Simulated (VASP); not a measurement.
Crystal: MgZn2TeSe2.

```xyz
6
Lattice="4.3560 0.0000 0.0000 -2.1780 3.7724 0.0000 0.0000 0.0000 7.3137" Properties=species:S:1:pos:R:3 pbc="T T T"
Mg    0.0000    0.0000    0.0000
Zn    0.0000    2.5149    2.4822
Zn    2.1780    1.2575    4.8314
Te    0.0000    0.0000    3.6568
Se    0.0000    2.5149    5.3474
Se    2.1780    1.2575    1.9662
```

The cell was generated, and may not be a known phase.

- Program: VASP 6.6.1
- Task: relaxation of cell and atoms
- Functional: PBE
- Potentials or basis: VASP PAW PBE potentials, release 64 (Mg, Zn, Te, Se)
- Cutoff: 600 eV
- k mesh: 3 × 3 × 2
- Occupations: gaussian, width 0.15 eV
- Spin: no spin polarisation

At the start: pressure 14.4 GPa; volume 20.03 Å³/atom.

Q: Where does the relaxation end?

A: Over 14 steps the energy falls by 748.5 meV/atom and the volume is 21.85 Å³/atom (+9.1 %); space group P-3m1 (No. 164, to 0.1 Å) before and after.

Step by step:
| step | energy change (eV) | largest force (eV/Å) | pressure (GPa) | volume (Å³) |
| --- | --- | --- | --- | --- |
| 1 | 0.0000 | 3.6148 | 14.37 | 120.18 |
| 2 | -1.6217 | 1.5838 | -3.95 | 154.21 |
| 3 | -1.6412 | 1.7662 | -2.72 | 149.60 |
| 4 | -2.2317 | 1.6580 | -2.63 | 146.22 |
| 5 | -3.7442 | 1.0970 | -1.12 | 135.41 |
| 6 | -1.8160 | 4.3268 | 18.29 | 111.56 |
| 7 | -4.2546 | 0.4264 | 0.25 | 130.50 |
| 8 | -4.3452 | 0.3967 | 2.80 | 125.47 |
| 9 | -4.3599 | 0.1736 | 2.08 | 126.70 |
| 10 | -4.4182 | 0.4717 | -1.62 | 135.22 |
| 11 | -4.4343 | 0.3870 | -0.57 | 132.50 |
| 12 | -4.4766 | 0.2809 | -0.15 | 131.43 |
| 13 | -4.4804 | 0.2370 | 0.04 | 131.02 |
| 14 | -4.4912 | 0.0610 | -0.01 | 131.10 |

Final structure:
```
CELL_PARAMETERS angstrom
3.98645 0.00000 0.00000
-1.99323 3.45237 0.00000
0.00000 0.00000 9.52563
ATOMIC_POSITIONS crystal
Mg 0.00000 0.00000 0.00000
Zn 0.33333 0.66667 0.31538
Zn 0.66667 0.33333 0.68461
Te 0.00000 0.00000 0.50000
Se 0.33333 0.66667 0.83772
Se 0.66667 0.33333 0.16228
```

Caveat: the k points lie up to 0.61 Å⁻¹ apart in the final cell; a cell axis changed by over 15 % at a fixed basis, so the end point is rough; the relaxation stopped at a loose force limit of 0.08 eV/Å, so its end isn't a converged minimum.

Timing: the PBE cell relaxation behind this (6 atoms in its input) took 4.7 min of wall time on one MPI rank of Intel Xeon 8481C. Command: `mpirun -np 1 vasp_std > vasp.out`. The host was shared with other jobs, which can slow a run.
